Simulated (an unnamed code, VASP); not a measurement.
# One calculation of Ba, two programs

```
Ba
1.0
     3.81237    0.00000    0.00000
     0.00000    3.81237    0.00000
     0.00000    0.00000    3.81023
Ba
1
Cartesian
  1.9062 1.9062 1.9051
```

Alike in both runs: functional PBEsol; k mesh 8 × 8 × 9; no spin polarisation.

The unnamed code relaxed the structure, and its values are those at the end. VASP's run is a single point on that final structure, the one shown.

```csv
,VASP,unnamed code
version,VASP 6.6.1,unnamed code
potentials or method,"VASP PAW PBE potentials, release 64 (Ba_sv), cutoff 520 eV","plane waves, PAW"
occupations,"fermi-dirac, width 0.1 eV",fermi-dirac
valence electrons in the cell,10,10
```

The unnamed code gave:

```
pressure (GPa) : 0.0
```

Task: What did VASP give for the same quantities?

Result: Pressure (GPa): 0.2.

VASP's potentials were made for PBE, not for PBEsol.

Spin-orbit coupling is off throughout.
